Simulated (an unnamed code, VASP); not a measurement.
# Two plane-wave programs on Re

```
CELL_PARAMETERS angstrom
2.73792 0.00000 0.00000
-1.36896 2.37111 0.00000
0.00000 0.00000 4.48422
ATOMIC_POSITIONS crystal
Re 0.33333 0.66667 0.25000
Re 0.66667 0.33333 0.75000
```

Change from the starting cell: mode 4 frozen in at +0.000 Å, equal normal strain along x and y -0.0133.

Alike in both runs: task single point; functional PBE; k mesh 18 × 18 × 10; occupations gaussian, width 0.15 eV; no spin polarisation.

```csv
,VASP,unnamed code
version,VASP 6.6.1,unnamed code
potentials or method,"VASP PAW PBE potentials, release 64 (Re)","scalar-relativistic, plane waves, PAW"
plane-wave cutoff (eV),520,420
valence electrons in the cell,14,30
```

```csv
,VASP,unnamed code,unnamed code less VASP
gap on the k mesh at the Fermi level (eV),none,none,-
pressure (GPa),10.1,10.4,+0.36
"traceless stress, the component that is largest in VASP (GPa)",-4.52,-4.47,+0.047
```

A gap of «none» marks a metal or a gap that the smearing closes. VASP's potentials hold 14 valence electrons a cell and the unnamed code's 30, so a difference there can come from the potentials and not from the codes.

Spin-orbit coupling is off throughout.

Run times:

|  | VASP | unnamed code |
| --- | --- | --- |
| wall time | not given | 5 s |
| run on | 1 core | 1 thread |
| processor | Intel Xeon 6975P-C (Granite Rapids) | Arm Neoverse V1 |
| launch command | `mpirun -np 1 vasp_std > vasp.out` | `dft run input.yaml --threads 1 --pin off --max-ram 2048MiB --backend cpu --events-out ev --progress --plain --runs-dir out` |

Each run was timed once on a shared host, so it is rough. A run may also have computed things that aren't shown. The unnamed code was a development build.
